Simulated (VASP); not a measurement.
# Cu2O (Pn-3m) in VASP: vibrations by perturbation theory with PBEsol

Aim: the vibrations by perturbation theory of Cu2O with PBEsol.

Program: VASP 6.6.1. These are calculated values, not measurements. Logs are shortened: lines on timing, memory, paths and dates and some standing lists are left out, and cuts for length are marked.

## 1. The cell of the first run

It takes space group Pn-3m (No. 224, cubic). Conventional cell: a = 4.223 Å, b = 4.223 Å, c = 4.223 Å, α = 90.00°, β = 90.00°, γ = 90.00°. Within 2.4 Å of Cu (site symmetry -3m) lie 2 O at 1.83 Å. Within 2.4 Å of O (site symmetry -43m) lie 4 Cu at 1.83 Å.

## 2. Vibrations by perturbation theory, PBEsol

Input file INCAR:

```
SYSTEM = Cu2O
PREC     = Accurate       ! precision mode
ENCUT    = 600            ! plane-wave cutoff, eV
EDIFF    = 1E-8           ! SCF threshold, eV
ISMEAR   = 0              ! smearing method
SIGMA    = 0.01           ! smearing width, eV
LREAL    = .FALSE.        ! projectors in reciprocal space
LASPH    = .TRUE.         ! aspherical terms in the spheres
NELM     = 120            ! most SCF steps
ALGO     = Normal         ! electronic algorithm
ISIF     = 2              ! what is computed and relaxed
LWAVE    = .FALSE.        ! write WAVECAR
LCHARG   = .TRUE.         ! write CHGCAR
GGA      = PS             ! functional
IBRION   = 8              ! ionic algorithm
NSW      = 1              ! ionic steps
LEPSILON = .TRUE.         ! dielectric tensor by DFPT
GGA_COMPAT= .FALSE.
```

Input file KPOINTS:

```
Automatic mesh
0
G
  6 6 6
  0 0 0
```

Input file POSCAR:

```
Cu2O
1.0
    4.2226854964      0.0000000000      0.0000000000
    0.0000000000      4.2226854964      0.0000000000
    0.0000000000      0.0000000000      4.2226854964
Cu O
4 2
Direct
    0.2500000000      0.2500000000      0.2500000000
    0.2500000000      0.7500000000      0.7500000000
    0.7500000000      0.7500000000      0.2500000000
    0.7500000000      0.2500000000      0.7500000000
    0.0000000000      0.0000000000      0.0000000000
    0.5000000000      0.5000000000      0.5000000000
```

Potentials or basis: VASP PAW PBE potentials, release 64 (Cu, O).

Launch:

```
$ cat potpaw_PBE.64/Cu/POTCAR potpaw_PBE.64/O/POTCAR > POTCAR
$ mpirun -np 1 vasp_std > vasp.out
```

OUTCAR:

```text
SYSTEM = Cu2O
   PREC = Accurate
   ENCUT = 600
   EDIFF = 1E-8
   ISMEAR = 0
   LREAL = .FALSE.
   LASPH = .TRUE.
   NELM = 120
   ISIF = 2
   GGA = PS
   IBRION = 8
   NSW = 1
   LEPSILON = .TRUE.

 ion  position               nearest neighbor table
   1  0.250  0.250  0.250-   5 1.83   6 1.83
   2  0.250  0.750  0.750-   5 1.83   6 1.83
   3  0.750  0.750  0.250-   5 1.83   6 1.83
   4  0.750  0.250  0.750-   5 1.83   6 1.83
   5  0.000  0.000  0.000-   1 1.83   2 1.83   3 1.83   4 1.83
   6  0.500  0.500  0.500-   1 1.83   2 1.83   3 1.83   4 1.83

  LATTYP: Found a simple cubic cell.
 ALAT       =     4.2226854964

  Lattice vectors:

 A1 = (   4.2226854964,   0.0000000000,   0.0000000000)
 A2 = (   0.0000000000,   4.2226854964,   0.0000000000)
 A3 = (   0.0000000000,   0.0000000000,   4.2226854964)

Analysis of symmetry for initial positions (statically):
=====================================================================
 Subroutine PRICEL returns:
 Original cell was already a primitive cell.

 Routine SETGRP: Setting up the symmetry group for a
 simple cubic supercell.

 Subroutine GETGRP returns: Found 48 space group operations
 (whereof 24 operations were pure point group operations)
 out of a pool of 48 trial point group operations.

The static configuration has the point symmetry T_d .
 The point group associated with its full space group is O_h .

Analysis of symmetry for dynamics (positions and initial velocities):
=====================================================================
 Subroutine PRICEL returns:
 Original cell was already a primitive cell.

 Routine SETGRP: Setting up the symmetry group for a
 simple cubic supercell.

 Subroutine GETGRP returns: Found 48 space group operations
 (whereof 24 operations were pure point group operations)
 out of a pool of 48 trial point group operations.

The dynamic configuration has the point symmetry T_d .
 The point group associated with its full space group is O_h .

 Subroutine INISYM returns: Found 48 space group operations
 (whereof 24 operations are pure point group operations),
 and found     1 'primitive' translations

----------------------------------------------------------------------------------------

                                     Primitive cell

  volume of cell :      75.2950

  direct lattice vectors                    reciprocal lattice vectors
     4.222685496  0.000000000  0.000000000     0.236816121  0.000000000  0.000000000
[... 958 lines left out ...]
  x    -0.00000     0.00000     0.00000    -0.00000     0.00000     0.00000
  y     0.00000     0.00000     0.00000     0.00000    -0.00000     0.00000
  z     0.00000     0.00000     0.00000     0.00000    -0.00000     0.00000

 PIEZOELECTRIC TENSOR (including local field effects)  for field in x, y, z        (C/m^2)
          XX          YY          ZZ          XY          YZ          ZX
  --------------------------------------------------------------------------------
  x    -0.00000     0.00000     0.00000    -0.00000     0.00000     0.00000
  y     0.00000     0.00000     0.00000     0.00000    -0.00000     0.00000
  z     0.00000     0.00000     0.00000     0.00000    -0.00000     0.00000

 BORN EFFECTIVE CHARGES (including local field effects) (in |e|, cummulative output)
 ---------------------------------------------------------------------------------
 ion    1
    1     0.87879     0.39257     0.39257
    2     0.39257     0.87879     0.39257
    3     0.39257     0.39257     0.87879
 ion    2
    1     0.87879    -0.39257    -0.39257
    2    -0.39257     0.87879     0.39257
    3    -0.39257     0.39257     0.87879
 ion    3
    1     0.87879     0.39257    -0.39257
    2     0.39257     0.87879    -0.39257
    3    -0.39257    -0.39257     0.87879
 ion    4
    1     0.87879    -0.39257     0.39257
    2    -0.39257     0.87879    -0.39257
    3     0.39257    -0.39257     0.87879
 ion    5
    1    -1.75759    -0.00000     0.00000
    2     0.00000    -1.75759     0.00000
    3     0.00000     0.00000    -1.75759
 ion    6
    1    -1.75759     0.00000     0.00000
    2     0.00000    -1.75759     0.00000
    3     0.00000     0.00000    -1.75759

 INTERNAL STRAIN TENSOR FOR ION    6 for displacements in x,y,z  (eV/Angst):
          X           Y           Z          XY          YZ          ZX
  --------------------------------------------------------------------------------
  x     0.00000     0.00000     0.00000     0.00000   -17.07650    -0.00000
  y     0.00000     0.00000     0.00000     0.00000     0.00000   -17.07650
  z     0.00000     0.00000     0.00000   -17.07650    -0.00000     0.00000

 SECOND DERIVATIVES (NOT SYMMETRIZED)
 ------------------------------------
               1X          1Y          1Z          2X          2Y          2Z          3X          3Y          3Z          4X          4Y          4Z          5X          5Y          5Z          6X          6Y          6Z
  1X   -10.195366   -8.639704   -8.639704   -0.472881    0.287627    0.287627    0.398377    0.661344   -0.287606    0.398377   -0.287606    0.661344    4.935746    3.989169    3.989169    4.935746    3.989169    3.989169
  1Y    -8.639704  -10.195366   -8.639704   -0.287606    0.398377    0.661344    0.661344    0.398377   -0.287606    0.287627   -0.472881    0.287627    3.989169    4.935746    3.989169    3.989169    4.935746    3.989169
  1Z    -8.639704   -8.639704  -10.195366   -0.287606    0.661344    0.398377    0.287627    0.287627   -0.472881    0.661344   -0.287606    0.398377    3.989169    3.989169    4.935746    3.989169    3.989169    4.935746
  2X    -0.472881   -0.287627   -0.287627  -10.195366    8.639704    8.639704    0.398377    0.287606   -0.661344    0.398377   -0.661344    0.287606    4.935746   -3.989169   -3.989169    4.935746   -3.989169   -3.989169
  2Y     0.287606    0.398377    0.661344    8.639704  -10.195366   -8.639704   -0.287627   -0.472881    0.287627   -0.661344    0.398377   -0.287606   -3.989169    4.935746    3.989169   -3.989169    4.935746    3.989169
  2Z     0.287606    0.661344    0.398377    8.639704   -8.639704  -10.195366   -0.661344   -0.287606    0.398377   -0.287627    0.287627   -0.472881   -3.989169    3.989169    4.935746   -3.989169    3.989169    4.935746
  3X     0.398377    0.661344    0.287606    0.398377   -0.287606   -0.661344  -10.195366   -8.639704    8.639704   -0.472881    0.287627   -0.287627    4.935746    3.989169   -3.989169    4.935746    3.989169   -3.989169
  3Y     0.661344    0.398377    0.287606    0.287627   -0.472881   -0.287627   -8.639704  -10.195366    8.639704   -0.287606    0.398377   -0.661344    3.989169    4.935746   -3.989169    3.989169    4.935746   -3.989169
  3Z    -0.287627   -0.287627   -0.472881   -0.661344    0.287606    0.398377    8.639704    8.639704  -10.195366    0.287606   -0.661344    0.398377   -3.989169   -3.989169    4.935746   -3.989169   -3.989169    4.935746
  4X     0.398377    0.287606    0.661344    0.398377   -0.661344   -0.287606   -0.472881   -0.287627    0.287627  -10.195366    8.639704   -8.639704    4.935746   -3.989169    3.989169    4.935746   -3.989169    3.989169
  4Y    -0.287627   -0.472881   -0.287627   -0.661344    0.398377    0.287606    0.287606    0.398377   -0.661344    8.639704  -10.195366    8.639704   -3.989169    4.935746   -3.989169   -3.989169    4.935746   -3.989169
  4Z     0.661344    0.287606    0.398377    0.287627   -0.287627   -0.472881   -0.287606   -0.661344    0.398377   -8.639704    8.639704  -10.195366    3.989169   -3.989169    4.935746    3.989169   -3.989169    4.935746
  5X     4.947932    3.989882    3.989882    4.947932   -3.989882   -3.989882    4.947932    3.989882   -3.989882    4.947932   -3.989882    3.989882  -18.459214    0.000000    0.000000   -1.332513    0.000000    0.000000
  5Y     3.989882    4.947932    3.989882   -3.989882    4.947932    3.989882    3.989882    4.947932   -3.989882   -3.989882    4.947932   -3.989882    0.000000  -18.459214    0.000000    0.000000   -1.332513    0.000000
  5Z     3.989882    3.989882    4.947932   -3.989882    3.989882    4.947932   -3.989882   -3.989882    4.947932    3.989882   -3.989882    4.947932    0.000000    0.000000  -18.459214    0.000000    0.000000   -1.332513
  6X     4.947932    3.989882    3.989882    4.947932   -3.989882   -3.989882    4.947932    3.989882   -3.989882    4.947932   -3.989882    3.989882   -1.332513    0.000000    0.000000  -18.459214    0.000000    0.000000
  6Y     3.989882    4.947932    3.989882   -3.989882    4.947932    3.989882    3.989882    4.947932   -3.989882   -3.989882    4.947932   -3.989882    0.000000   -1.332513    0.000000    0.000000  -18.459214    0.000000
  6Z     3.989882    3.989882    4.947932   -3.989882    3.989882    4.947932   -3.989882   -3.989882    4.947932    3.989882   -3.989882    4.947932    0.000000    0.000000   -1.332513    0.000000    0.000000  -18.459214

 Eigenvectors and eigenvalues of the dynamical matrix
 ----------------------------------------------------

   1 f  =   19.815286 THz   124.503114 2PiTHz  660.966796 cm-1    81.949401 meV
             X         Y         Z           dx          dy          dz
      1.055671  1.055671  1.055671    -0.126532   -0.149968   -0.127359
      1.055671  3.167014  3.167014     0.137849   -0.159632   -0.137023
      3.167014  3.167014  1.055671    -0.126532   -0.149968    0.127359
      3.167014  1.055671  3.167014     0.137849   -0.159632    0.137023
      0.000000  0.000000  0.000000    -0.022578    0.617665   -0.000000
      2.111343  2.111343  2.111343    -0.022578    0.617665   -0.000000
[... 145 lines left out ...]
  18 f/i=    0.012389 THz     0.077845 2PiTHz    0.413265 cm-1     0.051238 meV
             X         Y         Z           dx          dy          dz
      1.055671  1.055671  1.055671     0.047460   -0.240780   -0.401959
      1.055671  3.167014  3.167014     0.045352   -0.240628   -0.401807
      3.167014  3.167014  1.055671     0.046142   -0.242097   -0.402597
      3.167014  1.055671  3.167014     0.046669   -0.241945   -0.402749
      0.000000  0.000000  0.000000     0.023196   -0.120643   -0.201075
      2.111343  2.111343  2.111343     0.023196   -0.120643   -0.201075

--------------------------------------------------------------------------------------------------------

 MACROSCOPIC STATIC DIELECTRIC TENSOR IONIC CONTRIBUTION
 ------------------------------------------------------
           1.096624    -0.000000     0.000000
          -0.000000     1.096624     0.000000
           0.000000     0.000000     1.096624
 ------------------------------------------------------

 ELASTIC MODULI CONTR FROM IONIC RELAXATION (kBar)
 Direction    XX          YY          ZZ          XY          YZ          ZX
 --------------------------------------------------------------------------------
 XX           0.0000      0.0000      0.0000      0.0000      0.0000      0.0000
 YY           0.0000      0.0000      0.0000      0.0000      0.0000      0.0000
 ZZ           0.0000      0.0000      0.0000      0.0000      0.0000      0.0000
 XY           0.0000      0.0000      0.0000   -724.5998     -0.0000      0.0000
 YZ           0.0000      0.0000      0.0000     -0.0000   -724.5998     -0.0000
 ZX           0.0000      0.0000      0.0000      0.0000     -0.0000   -724.5998
 --------------------------------------------------------------------------------

 PIEZOELECTRIC TENSOR IONIC CONTR  for field in x, y, z        (C/m^2)
          XX          YY          ZZ          XY          YZ          ZX
  --------------------------------------------------------------------------------
  x     0.00000     0.00000     0.00000     0.00000     0.00000     0.00000
  y     0.00000     0.00000     0.00000    -0.00000     0.00000     0.00000
  z     0.00000     0.00000     0.00000     0.00000    -0.00000     0.00000
```

Run time: 32 min. Hardware: 1 thread of AMD EPYC 9755, shared host; peak memory 0.53 GiB.

What came out:

| Quantity | Value |
| --- | --- |
| Electronic dielectric tensor (diagonal) | 10.53 |
| Born charges (mean of the diagonal) | Cu +0.88; O -1.76 e |
| Highest phonon frequency at Γ, LO-TO splitting left out | 661 cm⁻¹ |

Phonon frequencies in cm⁻¹ (negative: imaginary):
| q point | frequencies |
| --- | --- |
| (0.000, 0.000, 0.000) | 0 0 0 65 65 65 82 82 144 144 144 365 540 540 540 661 661 661 |

Electronic dielectric tensor:
```
10.53  0.00  0.00
 0.00 10.53  0.00
 0.00  0.00 10.53
```

Born effective charge tensors (e):
atom 1, Cu
```
0.88 0.39 0.39
0.39 0.88 0.39
0.39 0.39 0.88
```
atom 2, Cu
```
 0.88 -0.39 -0.39
-0.39  0.88  0.39
-0.39  0.39  0.88
```
atom 3, Cu
```
 0.88  0.39 -0.39
 0.39  0.88 -0.39
-0.39 -0.39  0.88
```
atom 4, Cu
```
 0.88 -0.39  0.39
-0.39  0.88 -0.39
 0.39 -0.39  0.88
```
atom 5, O
```
-1.76  0.00  0.00
 0.00 -1.76  0.00
 0.00  0.00 -1.76
```
atom 6, O
```
-1.76  0.00  0.00
 0.00 -1.76  0.00
 0.00  0.00 -1.76
```
